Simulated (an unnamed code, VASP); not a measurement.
Two plane-wave programs on HfB2

```
Hf B
1.0
     3.10582    0.00000    0.00000
    -1.55291    2.68972    0.00000
     0.00000    0.00000    3.41814
Hf B
1 2
Direct
  0.00000 0.00000 0.00000
  0.33333 0.66667 0.50000
  0.66667 0.33333 0.50000
```

Alike in both runs: functional LDA; k mesh 9 × 9 × 6; occupations gaussian, width 0.1 eV; no spin polarisation.

The unnamed code relaxed the structure, and its values are those at the end. VASP's run is a single point on that final structure, the one shown.

```csv
,VASP,unnamed code
version,VASP 6.6.1,unnamed code
potentials or method,"VASP PAW LDA potentials, release 64 (Hf_pv, B)","scalar-relativistic, plane waves, PAW"
plane-wave cutoff (eV),500,420
valence electrons in the cell,16,32
```

```tsv
	VASP	unnamed code	unnamed code less VASP
gap on the k mesh at the Fermi level (eV)	none	none	-
pressure (GPa)	0.6	-0.1	-0.70
```

LDA's correlation is that of Perdew and Zunger in VASP and of Perdew and Wang (1992) in the unnamed code. A gap of «none» marks a metal or a gap that the smearing closes. VASP's potentials hold 16 valence electrons a cell and the unnamed code's 32, so a difference there can come from the potentials and not from the codes.

Neither program's run includes spin-orbit coupling.

Run times:

- unnamed code: 10 s of wall time on 1 thread of an Intel Xeon at 2.7 GHz, started by `dft run input.yaml --threads 1 --pin off --max-ram 3072MiB --backend cpu --events-out ev --progress --plain --runs-dir out`.

Each time is that of a single run on a host shared with other jobs, which can slow it. The unnamed code's time covers its whole relaxation, of 5 steps. The unnamed code was a development build. These times show the scale of the cost.
